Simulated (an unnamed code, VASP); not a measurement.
**In3Sb in VASP and in the unnamed code**

```
In Sb
1.0
     5.54000    0.00000    0.00000
    -2.77000    4.79778    0.00000
     0.00000    0.00000    4.43309
In Sb
3 1
Direct
  0.33333 0.66667 0.00000
  0.66667 0.33333 0.00000
  0.00000 0.00000 0.00000
  0.00000 0.00000 0.50000
```

Alike in both runs: task relaxation of cell and atoms; functional PBE; k mesh 6 × 6 × 4; occupations gaussian, width 0.1 eV; no spin polarisation.

```csv
,VASP,unnamed code
version,VASP 6.6.1,unnamed code
potentials or method,"VASP PAW PBE potentials, release 64 (In_d, Sb), cutoff 600 eV","scalar-relativistic, plane waves, PAW"
valence electrons in the cell,44,54
```

The unnamed code gave:

| Item | Value |
| --- | --- |
| gap on the k mesh at the Fermi level, each at its own relaxed structure (eV) | none |
| relaxed volume (Å³/atom) | 38.46 |
| relaxed length of the cell vector where the two differ most (Å) | 5.740 |

Problem. Estimate VASP's values.

Solution. gap on the k mesh at the Fermi level, each at its own relaxed structure (eV): none; relaxed volume (Å³/atom): 38.53; relaxed length of the cell vector where the two differ most (Å): 5.729.

A gap of «none» marks a metal or a gap that the smearing closes. VASP's potentials hold 44 valence electrons a cell and the unnamed code's 54, so a difference there can come from the potentials and not from the codes.

Neither program's run includes spin-orbit coupling. Noted on VASP's run: the volume moved by over 15 %.

Time and hardware:

- unnamed code: 63 s of wall time on 1 thread of an Arm Neoverse V1, started by `dft run input.yaml --threads 1 --pin off --max-ram 2560MiB --backend cpu --events-out ev --progress --plain --runs-dir out`.

Each run was timed once on a host shared with other jobs, which can slow it. The unnamed code's time covers its whole relaxation, of 11 steps. The unnamed code was a development build. These times show the scale of the cost.
